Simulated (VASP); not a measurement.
Wanted: the native input for a VASP 6.6.1 run.

| Property | Result |
| --- | --- |
| Task | single point |
| Functional | PBE |
| Potentials or basis | VASP PAW PBE potentials, release 64 (Fe, Te, Ag, S) |
| Cutoff | 600 eV |
| k mesh | 4 × 4 × 4 |
| Occupations | fermi-dirac, width 0.1 eV |
| Spin | no spin polarisation |
| Dipole correction | no |
| Further INCAR settings | ALGO = Normal; EDIFF = 1e-06; NBANDS = 40 |

The structure of FeAg2TeS4 lies in POSCAR:

```
FeAg2TeS4
1.0
    0.0000000000      5.7637790000      0.0000000000
    5.7637790000      0.0000000000      0.0000000000
    2.8818890000      2.8818890000     -5.5027020000
Fe Te Ag S
1 1 2 4
Direct
    0.0000000000      0.0000000000      0.0000000000
    0.5000000000      0.5000000000      0.0000000000
    0.2500000000      0.7500000000      0.5000000000
    0.7500000000      0.2500000000      0.5000000000
    0.3770000000      0.3770000000      0.7360000000
    0.6230000000      0.1130000000      0.2640000000
    0.8870000000      0.8870000000      0.7360000000
    0.1130000000      0.6230000000      0.2640000000
```

One way to write it, as run:

INCAR

```
PREC     = Accurate       # precision mode
ENCUT    = 600            # plane-wave cutoff, eV
EDIFF    = 1E-6           # SCF threshold, eV
ISMEAR   = -1             # smearing method
SIGMA    = 0.1            # smearing width, eV
LREAL    = F              # projectors in reciprocal space
LASPH    = T              # aspherical terms in the spheres
NELM     = 120            # most SCF steps
ALGO     = Normal         # electronic algorithm
ISIF     = 2              # what is computed and relaxed
LWAVE    = F              # write WAVECAR
LCHARG   = F              # write CHGCAR
GGA      = PE             # functional
NBANDS   = 40             # bands
GGA_COMPAT= F
```

KPOINTS

```
Automatic mesh
0
Gamma
  4 4 4
```

Potentials or basis: VASP PAW PBE potentials, release 64 (Fe, Te, Ag, S).

Run with:

```bash
$ cat potpaw_PBE.64/Fe/POTCAR potpaw_PBE.64/Te/POTCAR potpaw_PBE.64/Ag/POTCAR potpaw_PBE.64/S/POTCAR > POTCAR
$ mpirun -np 1 vasp_std > vasp.out
```

Results of the run:

```json
{"Pressure": "1.5 GPa", "Largest force": "2.361 eV/Å", "Band gap on the k mesh": "zero (bands 30 and 31 overlap by 0.36 eV)"}
```

Caveat: spin-orbit coupling is left out, which moves the levels of the heavy elements; the run has no spin polarisation; forces of over 1 eV/Å act on the atoms, so gaps and moduli don't describe the material at rest.

Run time: 4.2 min on 1 thread of Intel Xeon 8259CL, on a shared host, peak memory 0.42 GiB.
